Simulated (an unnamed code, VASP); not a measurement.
# Cs2BeSe2 in VASP and in the unnamed code

```
Cs Be Se
1.0
     5.80020    0.00000    0.00000
    -2.90010    5.02312    0.00000
     0.00000    0.00000    6.64912
Cs Be Se
2 1 2
Direct
  0.33333 0.66667 0.00000
  0.66667 0.33333 0.00000
  0.00000 0.00000 0.50000
  0.33333 0.66667 0.50000
  0.66667 0.33333 0.50000
```

Alike in both runs: task relaxation of cell and atoms; functional PBE; k mesh 9 × 9 × 6; occupations gaussian, width 0.1 eV; no spin polarisation.

|  | VASP | unnamed code |
| --- | --- | --- |
| version | VASP 6.6.1 | unnamed code |
| potentials or method | VASP PAW PBE potentials, release 64 (Cs_sv, Be, Se) | scalar-relativistic, plane waves, PAW |
| plane-wave cutoff (eV) | 600 | 420 |
| valence electrons in the cell | 32 | 52 |

|  | VASP | unnamed code | unnamed code less VASP |
| --- | --- | --- | --- |
| gap on the k mesh at the Fermi level, each at its own relaxed structure (eV) | none | none | - |
| relaxed volume (Å³/atom) | 38.24 | 38.09 | -0.142 |
| relaxed length of the cell vector where the two differ most in proportion (Å) | 6.717 | 6.702 | -0.0154 |

A gap of «none» marks a metal or a gap that the smearing closes. VASP's potentials hold 32 valence electrons a cell and the unnamed code's 52, so a difference there can come from the potentials and not from the codes.

Spin-orbit coupling is off throughout.

Cost of the runs:

|  | VASP | unnamed code |
| --- | --- | --- |
| wall time | not given | 54 s |
| run on | 1 core | 1 thread |
| processor | Intel Xeon 6975P-C (Granite Rapids) | Intel Xeon Platinum 8559C (Emerald Rapids) |
| launch command | `mpirun -np 1 vasp_std > vasp.out` | `dft run input.yaml --threads 1 --pin off --max-ram 2048MiB --backend cpu --events-out ev --progress --plain --runs-dir out` |

Each time is that of a single run on a host shared with other jobs, which can slow it. The unnamed code's time covers its whole relaxation, of 5 steps. The unnamed code was a development build. These times show the scale of the cost.
